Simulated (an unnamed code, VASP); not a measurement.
## Two plane-wave programs on Tl

File INCAR:

```
PREC = Accurate
ENCUT = 520
EDIFF = 1E-6
ISMEAR = -1
SIGMA = 0.1
LREAL = False
LASPH = True
NELM = 100
ALGO = Normal
ISIF = 2
LWAVE = False
LCHARG = True
GGA = CA
LELF = True
LVHAR = True
NBANDS = 20
```

File KPOINTS:

```
Automatic mesh
0
Gamma
  5 5 3
```

Contents of POSCAR:

```
Tl
1.0
    3.4014029632      0.0000000000      0.0000000000
   -1.7007014816      2.9457013746      0.0000000000
    0.0000000000      0.0000000000      5.4430041633
Tl
2
Direct
    0.3333333333      0.6666666667      0.2500000000
    0.6666666667      0.3333333333      0.7500000000
```

Input for the unnamed code:

```yaml
crystal:
  lattice:
    - [3.4014029632, 0.0, 0.0]
    - [-1.7007014816, 2.9457013746, 0.0]
    - [0.0, 0.0, 5.4430041633]
  atoms:
    - { symbol: Tl, position: [0.3333333333, 0.6666666667, 0.25] }
    - { symbol: Tl, position: [0.6666666667, 0.3333333333, 0.75] }
hamiltonian:
  xc: lda
  pseudopotentials:
    kind: paw
    paw:
      Tl: "pseudopotentials/Tl.paw"
basis:
  ecutwfc: 420
  fft_grid_basis: typed
kpoints:
  mp_grid: { grid: [5, 5, 3], shift: [0, 0, 0] }
magnetization:
  spin_polarized: false
scf:
  occupations: { method: fermi_dirac, width: 0.1 }
  lower_state_search: "off"
output:
  stress: true
```

Alike in both runs: task single point; functional LDA; k mesh 5 × 5 × 3; occupations fermi-dirac, width 0.1 eV; no spin polarisation.

|  | VASP | unnamed code |
| --- | --- | --- |
| version | VASP 6.6.1 | unnamed code |
| potentials or method | VASP PAW LDA potentials, release 64 (Tl_d), cutoff 520 eV | plane waves (420 eV) with PAW, scalar-relativistic |
| valence electrons in the cell | 26 | 26 |

```csv
,VASP,unnamed code,unnamed code less VASP
pressure (GPa),0.2,0.1,-0.09
"traceless stress, the component that is largest in VASP (GPa)",0.90,0.85,-0.055
```

LDA's correlation is that of Perdew and Zunger in VASP and of Perdew and Wang (1992) in the unnamed code.

The k mesh is coarse, so the values compare programs but aren't converged. Spin-orbit coupling is off throughout.

How long it took:

- unnamed code: 0.45 s of wall time on 2 threads of an Arm Neoverse V1, started by `dft run input.yaml --threads 2 --pin off --max-ram 5120MiB --backend cpu --events-out ev --progress --plain --runs-dir out`.

Each time is that of a single run on a shared host, so it is rough. A run may also have computed things that aren't shown. The unnamed code was a development build.
